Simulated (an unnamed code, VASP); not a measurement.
## Two plane-wave programs on SbP5

INCAR

```
ALGO = Normal
EDIFF = 1E-6
ENCUT = 520
GGA = PE
ISIF = 2
ISMEAR = 0
LASPH = T
LCHARG = F
LREAL = F
LWAVE = F
NBANDS = 24
NELM = 100
PREC = Accurate
SIGMA = 0.1
```

File KPOINTS:

```
k-points
0
Gamma
  3 3 4
```

The input POSCAR:

```
SbP5
1.0
    5.8332083400      0.0000000000      0.0000000000
   -2.9166041700      5.0517066100      0.0000000000
    0.0000000000      0.0000000000      4.7906157300
Sb P
1 5
Direct
    0.0000000000      0.0000000000      0.0000000000
    0.5000000000      0.0000000000      0.5000000000
    0.5000000000      0.5000000000      0.5000000000
    0.0000000000      0.5000000000      0.5000000000
    0.3333333300      0.6666666700      0.0000000000
    0.6666666700      0.3333333300      0.0000000000
```

Input for the unnamed code:

```yaml
crystal:
  lattice:
    - [5.83320834, 0.0, 0.0]
    - [-2.91660417, 5.05170661, 0.0]
    - [0.0, 0.0, 4.79061573]
  atoms:
    - { symbol: Sb, position: [0.0, 0.0, 0.0] }
    - { symbol: P, position: [0.5, 0.0, 0.5] }
    - { symbol: P, position: [0.5, 0.5, 0.5] }
    - { symbol: P, position: [0.0, 0.5, 0.5] }
    - { symbol: P, position: [0.33333333, 0.66666667, 0.0] }
    - { symbol: P, position: [0.66666667, 0.33333333, 0.0] }
basis:
  ecutwfc: 420
kpoints:
  mp_grid: { grid: [3, 3, 4] }
hamiltonian:
  xc: pbe
scf:
  occupations: { method: gaussian, width: 0.1 }
  lower_state_search: "off"
output:
  forces: true
  stress: true
  eigenvalues: true
```

Change from the starting cell: species swapped into the TmNi5 type (P6/mmm, No. 191).

Alike in both runs: task single point; functional PBE; k mesh 3 × 3 × 4; occupations gaussian, width 0.1 eV; no spin polarisation.

|  | VASP | unnamed code |
| --- | --- | --- |
| version | VASP 6.6.1 | unnamed code |
| potentials or method | VASP PAW PBE potentials, release 64 (Sb, P) | scalar-relativistic, plane waves, PAW |
| plane-wave cutoff (eV) | 520 | 420 |
| valence electrons in the cell | 30 | 40 |

|  | VASP | unnamed code | unnamed code less VASP |
| --- | --- | --- | --- |
| gap on the k mesh at the Fermi level (eV) | none | none | - |
| pressure (GPa) | -13.0 | -12.9 | +0.07 |
| traceless stress, the component that is largest in VASP (GPa) | 2.12 | 2.10 | -0.022 |

A gap of «none» marks a metal or a gap that the smearing closes. With one functional, cell and mesh, what is left measures potentials, basis and numerics. VASP's potentials hold 30 valence electrons a cell and the unnamed code's 40, so a difference there can come from the potentials and not from the codes.

The k mesh is coarse, so the values compare programs but aren't converged. Spin-orbit coupling is off throughout.

Run times:

|  | unnamed code | VASP |
| --- | --- | --- |
| wall time | 3.3 s | not given |
| run on | 1 thread | 1 core |
| processor | Intel Xeon at 2.7 GHz | Intel Xeon 6975P-C (Granite Rapids) |
| launch command | `dft run input.yaml --threads 1 --pin off --max-ram 2560MiB --backend cpu --events-out ev --progress --plain --runs-dir out` | `mpirun -np 1 vasp_std > vasp.out` |

Each run was timed once on a host shared with other jobs, which can slow it. A time includes anything else that the run computed. The unnamed code was a development build.
